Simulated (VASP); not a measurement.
# Fe3Co (P4/mmm) in VASP: further runs

Fe3Co is run at these levels: PBEsol; tasks: single point.

All numbers are computed with VASP 6.6.1; they aren't measurements. Logs are shortened: lines on timing, memory, paths and dates and some standing lists are left out, and cuts for length are marked.

### Step 1. The cell of the first run

The structure is tetragonal, space group P4/mmm (No. 123). The conventional cell has a = 4.024 Å, b = 4.024 Å, c = 2.828 Å, α = 90.00°, β = 90.00°, γ = 90.00°. Within 3.2 Å of Fe (site symmetry 4/mmm) lie 10 Fe at 2.46 to 2.83 Å and 4 Co at 2.85 Å. Within 3.2 Å of Fe (site symmetry mmm) lie 10 Fe at 2.46 to 2.85 Å and 4 Co at 2.46 Å. Within 3.2 Å of Co (site symmetry 4/mmm) lie 12 Fe at 2.46 to 2.85 Å and 2 Co at 2.83 Å.

### Step 2. Single point, PBEsol, collinear spin, ferromagnetic start

The input, INCAR:

```
PREC = Accurate ; ENCUT = 600
EDIFF = 1E-6 ; ISMEAR = 0
SIGMA = 0.1 ; LREAL = F
LASPH = T ; NELM = 200
ALGO = Normal ; ISIF = 2
LWAVE = F ; LCHARG = F
ISPIN = 2 ; MAGMOM = 2.6 2.87 2.87 1.99
LORBIT = 11 ; LMAXMIX = 4
GGA = PS ; NBANDS = 28
GGA_COMPAT = F
```

The input, KPOINTS:

```
regular mesh
0
Gamma
  8 8 12
```

The input, POSCAR:

```
Fe3Co
1.0
    4.0235794450      0.0000000000      0.0000000000
    0.0000000000      4.0235794450      0.0000000000
    0.0000000000      0.0000000000      2.8277051700
Fe Co
3 1
Direct
    0.5000000000      0.5000000000      0.0000000000
    0.5000000000      0.0000000000      0.5000000000
    0.0000000000      0.5000000000      0.5000000000
    0.0000000000      0.0000000000      0.0000000000
```

Potentials or basis: VASP PAW PBE potentials, release 64 (Fe, Co).

Started as:

```
$ cat potpaw_PBE.64/Fe/POTCAR potpaw_PBE.64/Co/POTCAR > POTCAR
$ mpirun -np 1 vasp_std > vasp.out
```

OUTCAR:

```text
PREC = Accurate
   ENCUT = 600
   EDIFF = 1E-6
   ISMEAR = 0
   LREAL = F
   LASPH = T
   NELM = 200
   ISIF = 2
   ISPIN = 2
   LORBIT = 11
   GGA = PS

 ion  position               nearest neighbor table
   1  0.500  0.500  0.000-   2 2.46   3 2.46   2 2.46   3 2.46   2 2.46   2 2.46   3 2.46   3 2.46
                             4 2.85   4 2.85   4 2.85   4 2.85
   2  0.500  0.000  0.500-   1 2.46   4 2.46   1 2.46   4 2.46   1 2.46   1 2.46   4 2.46   4 2.46
                             3 2.85   3 2.85   3 2.85   3 2.85
   3  0.000  0.500  0.500-   1 2.46   4 2.46   1 2.46   4 2.46   4 2.46   4 2.46   1 2.46   1 2.46
                             2 2.85   2 2.85   2 2.85   2 2.85
   4  0.000  0.000  0.000-   2 2.46   3 2.46   2 2.46   3 2.46   3 2.46   3 2.46   2 2.46   2 2.46
                             1 2.85   1 2.85   1 2.85   1 2.85

  LATTYP: Found a simple tetragonal cell.
 ALAT       =     4.0235794450
 C/A-ratio  =     0.7027834814

  Lattice vectors:

 A1 = (   4.0235794450,   0.0000000000,   0.0000000000)
 A2 = (   0.0000000000,   4.0235794450,   0.0000000000)
 A3 = (   0.0000000000,   0.0000000000,   2.8277051700)

Analysis of symmetry for initial positions (statically):
=====================================================================
 Subroutine PRICEL returns:
 Original cell was already a primitive cell.

 Routine SETGRP: Setting up the symmetry group for a
 simple tetragonal supercell.

 Subroutine GETGRP returns: Found 16 space group operations
 (whereof 16 operations were pure point group operations)
 out of a pool of 16 trial point group operations.

The static configuration has the point symmetry D_4h.

Analysis of symmetry for dynamics (positions and initial velocities):
=====================================================================
 Subroutine PRICEL returns:
 Original cell was already a primitive cell.

 Routine SETGRP: Setting up the symmetry group for a
 simple tetragonal supercell.

 Subroutine GETGRP returns: Found 16 space group operations
 (whereof 16 operations were pure point group operations)
 out of a pool of 16 trial point group operations.

The dynamic configuration has the point symmetry D_4h.

Analysis of structural, dynamic, and magnetic symmetry:
=====================================================================
 Subroutine PRICEL returns:
 Original cell was already a primitive cell.

 Routine SETGRP: Setting up the symmetry group for a
 simple tetragonal supercell.

 Subroutine GETGRP returns: Found 16 space group operations
 (whereof 16 operations were pure point group operations)
 out of a pool of 16 trial point group operations.

The overall configuration has the point symmetry D_4h.

 Subroutine INISYM returns: Found 16 space group operations
 (whereof 16 operations are pure point group operations),
 and found     1 'primitive' translations

----------------------------------------------------------------------------------------

                                     Primitive cell

  volume of cell :      45.7783

  direct lattice vectors                    reciprocal lattice vectors
     4.023579445  0.000000000  0.000000000     0.248534921  0.000000000  0.000000000
     0.000000000  4.023579445  0.000000000     0.000000000  0.248534921  0.000000000
     0.000000000  0.000000000  2.827705170     0.000000000  0.000000000  0.353643658

  length of vectors
     4.023579445  4.023579445  2.827705170     0.248534921  0.248534921  0.353643658

  position of ions in fractional coordinates (direct lattice)
     0.500000000  0.500000000  0.000000000
     0.500000000  0.000000000  0.500000000
     0.000000000  0.500000000  0.500000000
     0.000000000  0.000000000  0.000000000

  ion indices of the primitive-cell ions
   primitive index   ion index
                 1           1
                 2           2
                 3           3
                 4           4

----------------------------------------------------------------------------------------

 KPOINTS: regular mesh

Automatic generation of k-mesh.
 Grid dimensions read from file:
 generate k-points for:    8    8   12

 Generating k-lattice:

  Cartesian coordinates                     Fractional coordinates (reciprocal lattice)
     0.031066865  0.000000000  0.000000000     0.125000000  0.000000000  0.000000000
     0.000000000  0.031066865  0.000000000     0.000000000  0.125000000  0.000000000
     0.000000000  0.000000000  0.029470305     0.000000000  0.000000000  0.083333333

  Length of vectors
     0.031066865  0.031066865  0.029470305

  Shift w.r.t. Gamma in fractional coordinates (k-lattice)
     0.000000000  0.000000000  0.000000000

 Subroutine IBZKPT returns following result:
 ===========================================

 Found    105 irreducible k-points:

 Following reciprocal coordinates:
            Coordinates               Weight
  0.000000  0.000000  0.000000      1.000000
  0.125000  0.000000  0.000000      4.000000
  0.250000  0.000000  0.000000      4.000000
  0.375000  0.000000  0.000000      4.000000
  0.500000  0.000000  0.000000      2.000000
  0.125000  0.125000  0.000000      4.000000
[... 16 lines left out ...]
  0.375000  0.125000  0.083333     16.000000
  0.500000  0.125000  0.083333      8.000000
 [... further k-points ...]
   k-points           NKPTS =    105   k-points in BZ     NKDIM =    105   number of bands    NBANDS=     28
   number of dos      NEDOS =    301   number of ions     NIONS =      4
   total plane-waves  NPLWV =  24576
   dimension x,y,z NGX =    32 NGY =   32 NGZ =   24
   dimension x,y,z NGXF=    64 NGYF=   64 NGZF=   48
   ions per type =               3   1
   NGX,Y,Z   is equivalent  to a cutoff of  13.22, 13.22, 14.11 a.u.
   NGXF,Y,Z  is equivalent  to a cutoff of  26.44, 26.44, 28.22 a.u.
 SYSTEM =  unknown system
   PREC   = accura    normal or accurate (medium, high low for compatibility)
   ISTART =      0    job   : 0-new  1-cont  2-samecut
   ICHARG =      2    charge: 1-file 2-atom 10-const
   ISPIN  =      2    spin polarized calculation?
   LNONCOLLINEAR =      F non collinear calculations
   LSORBIT =      F    spin-orbit coupling
   LASPH  =      T    aspherical Exc in radial PAW
   ENCUT  =  600.0 eV  44.10 Ry    6.64 a.u.   8.04  8.04  5.65*2*pi/ulx,y,z
   NELM   =    200;   NELMIN=  2; NELMDL= -5     # of ELM steps
   EDIFF  = 0.1E-05   stopping-criterion for ELM
   LREAL  =      F    real-space projection
   EDIFFG = 0.1E-04   stopping-criterion for IOM
   NSW    =      0    number of steps for IOM
   IBRION =     -1    ionic relax: 0-MD 1-quasi-New 2-CG
   NFREE  =      0    steps in history (QN), initial steepest desc. (CG)
   ISIF   =      2    stress and relaxation
   ISYM   =      2    0-nonsym 1-usesym 2-fastsym
   POTIM  = 0.5000    time-step for ionic-motion
   TEBEG  =    0.0;   TEEND  =   0.0 temperature during run
   PSTRESS=    0.0 pullay stress
   NELECT =      33.0000    total number of electrons
   NUPDOWN=      -1.0000    fix difference up-down
   EMIN   =  10.00;   EMAX   =-10.00  energy-range for DOS
   EFERMI =   0.00;   METHOD = LEGACY
   ISMEAR =     0;   SIGMA  =   0.10  broadening in eV -4-tet -1-fermi 0-gaus
   EFERMI_NEDOS =   21; number of points for ismear=-14 and -15
   IALGO  =     38    algorithm
   IMIX   =      4    mixing-type and parameters
     AMIX     =   0.40;   BMIX     =  1.00
     AMIX_MAG =   1.60;   BMIX_MAG =  1.00
  volume/ion in A,a.u.               =      11.44        77.23
  Fermi-wavevector in a.u.,A,eV,Ry     =   1.467888  2.773907 29.316425  2.154696
  Thomas-Fermi vector in A             =   2.583452
   LORBIT       =     11    0 simple, 1 ext, 2 COOP (PROOUT), +10 PAW based schemes
   GGA     = PS    functional components
   LHFCALC =     F    Hartree Fock is set to
   AEXX    =    0.0000 exact exchange contribution
   IVDW    =     0    specifies the selected vdW correction
   LEPSILON=     F    determine dielectric tensor
   LRPA    =     F    only Hartree local field effects (RPA)
 spin polarized calculation
 Gauss-broadening in eV      SIGMA  =   0.10
  energy-cutoff  :      600.00
  volume of cell :       45.78
 maximum number of plane-waves:      1556
   NGX = 17   NGY = 17   NGZ = 11

 number of electron      33.0000000 magnetization      10.3300000

 number of electron      33.0000007 magnetization       9.2282981

 Free energy of the ion-electron system (eV)
  ---------------------------------------------------
  ext. energy  EPLUGINS =         0.00000000
  ---------------------------------------------------
  free energy    TOTEN  =       -34.53008974 eV

  energy without entropy =      -34.51694621  energy(sigma->0) =      -34.52351798

 E-fermi :   6.7146     XC(G=0): -13.2347

 val. band max:        6.7119374227   @ k =   0.0000   0.0000   0.5000
 cond. band min:       6.7147267844   @ k =   0.2500   0.0000   0.0833
 fundamental gap:      0.0027893617
 Fermi energy:         6.7146063416

 spin component 1

 k-point     1 :       0.0000    0.0000    0.0000
  band No.  band energies     occupation
      1      -2.0107      1.00000
      2       1.4985      1.00000
      3       1.6081      1.00000
      4       1.6750      1.00000
      5       1.7030      1.00000
      6       3.0568      1.00000
[... 733 lines left out ...]
     27      18.8500      0.00000
     28      19.0708      0.00000

 [... further k-points ...]

 spin component 2

 k-point     1 :       0.0000    0.0000    0.0000
  band No.  band energies     occupation
      1      -1.7685      1.00000
      2       2.9128      1.00000
      3       2.9304      1.00000
      4       3.5103      1.00000
      5       3.5350      1.00000
      6       4.8755      1.00000
[... 733 lines left out ...]
     27      19.5461      0.00000
     28      19.8549      0.00000

 [... further k-points ...]

------------------------ aborting loop because EDIFF is reached ----------------------------------------

  FORCE on cell =-STRESS in cart. coord.  units (eV):
  Direction    XX          YY          ZZ          XY          YZ          ZX
  --------------------------------------------------------------------------------------
  -------------------------------------------------------------------------------------
  Total       -2.2879178     -2.2879178     -2.2674294      0.0000000      0.0000000      0.0000000
  in kB      -80.0740333    -80.0740333    -79.3569694      0.0000000      0.0000000      0.0000000
  external PRESSURE =     -79.8350120 kB  Pullay stress =       0.0000000 kB

 VOLUME and BASIS-vectors are now :
 -----------------------------------------------------------------------------
  energy-cutoff  :      600.00
  volume of cell :       45.78
      direct lattice vectors                 reciprocal lattice vectors
     4.023579445  0.000000000  0.000000000     0.248534921  0.000000000  0.000000000
     0.000000000  4.023579445  0.000000000     0.000000000  0.248534921  0.000000000
     0.000000000  0.000000000  2.827705170     0.000000000  0.000000000  0.353643658

 POSITION                                       TOTAL-FORCE (eV/Angst)
 -----------------------------------------------------------------------------------
      2.01179      2.01179      0.00000         0.000000      0.000000      0.000000
      2.01179      0.00000      1.41385         0.000000      0.000000      0.000000
      0.00000      2.01179      1.41385         0.000000      0.000000      0.000000
      0.00000      0.00000      0.00000         0.000000      0.000000      0.000000
 -----------------------------------------------------------------------------------
    total drift:                                0.000000     -0.000000     -0.000000

  FREE ENERGIE OF THE ION-ELECTRON SYSTEM (eV)
  ---------------------------------------------------
  free  energy   TOTEN  =       -34.5300897406 eV

  energy  without entropy=      -34.5169462110  energy(sigma->0) =      -34.52351798

 total charge

# of ion       s       p       d       tot
------------------------------------------
    1        0.484   0.525   6.260   7.269
    2        0.482   0.534   6.196   7.212
    3        0.482   0.534   6.196   7.212
    4        0.485   0.523   7.234   8.242
--------------------------------------------------
tot          1.933   2.116  25.886  29.934

 magnetization (x)

# of ion       s       p       d       tot
------------------------------------------
    1       -0.009  -0.049   2.399   2.341
    2       -0.009  -0.052   2.636   2.575
    3       -0.009  -0.052   2.636   2.575
    4       -0.020  -0.063   1.811   1.729
--------------------------------------------------
tot         -0.046  -0.215   9.482   9.221
```

Wall time 2.7 min (1 thread of AMD EPYC 9R45 (Zen 5), shared host); peak memory 0.33 GiB.

Results:

```yaml
Free_energy: -34.5301 eV
Pressure: -8.0 GPa
Net_moment: 9.23 μB per cell
Site_moments: Fe +2.34, +2.58 (each value once); Co +1.73 μB
Valence_electrons_inside_the_program's_atomic_spheres: Fe 7.27, 7.21 (each value once); Co 8.24
```

Caveat: the cell stands under tension; the PAW data sets were made with another functional, which shifts forces and pressure a little.

### Step 3. Single point, PBEsol, collinear spin, ferromagnetic start

The input, INCAR:

```
SYSTEM = Fe3Co
PREC = Accurate ; ENCUT = 600
EDIFF = 1E-6 ; ISMEAR = 0
SIGMA = 0.1 ; LREAL = .False.
LASPH = .True. ; NELM = 200
ALGO = Normal ; ISIF = 2
LWAVE = .False. ; LCHARG = .False.
ISPIN = 2 ; MAGMOM = 2.6 2.87 2.87 1.99
LORBIT = 11 ; LMAXMIX = 4
GGA = PS ; NBANDS = 28
GGA_COMPAT = .False.
```

The input, KPOINTS:

```
Automatic mesh
0
Gamma
  8 8 12
  0.5 0.5 0.5
```

POSCAR is that of step 2.

Potentials or basis: VASP PAW PBE potentials, release 64 (Fe, Co).

Started as:

```
$ cat potpaw_PBE.64/Fe/POTCAR potpaw_PBE.64/Co/POTCAR > POTCAR
$ mpirun -np 1 vasp_std > vasp.out
```

It took 80 s on 1 thread of AMD EPYC 9R45 (Zen 5), shared host; peak memory 0.25 GiB.

The run converged. Its results:

```
Free energy                                           : -34.5338 eV
Pressure                                              : -7.7 GPa
Net moment                                            : 9.31 μB per cell
Site moments                                          : Fe +2.37, +2.59 (each value once); Co +1.74 μB
Valence electrons inside the program's atomic spheres : Fe 7.27, 7.21 (each value once); Co 8.24
```

Stress tensor (GPa, compression positive):
```
-7.86  0.00  0.00
 0.00 -7.86  0.00
 0.00  0.00 -7.39
```

Levels at points of the mesh, in eV from the Fermi level:
Spin up:
```csv
k point,band 19,band 20,band 21,band 22,band 23,band 24
"(0.06, 0.06, 0.04)",-0.37,-0.24,-0.21,0.58,0.59,6.96
```
Spin down:
```tsv
k point	band 8	band 9	band 10	band 11	band 12	band 13	band 14	band 15	band 16	band 17
(0.06, 0.06, 0.04)	-0.62	-0.53	-0.49	-0.01	0.06	0.82	1.03	1.21	1.56	1.80
```

Caveat: the cell stands under tension; the PAW data sets were made with another functional, which shifts forces and pressure a little.

[end of part 1 of 2]
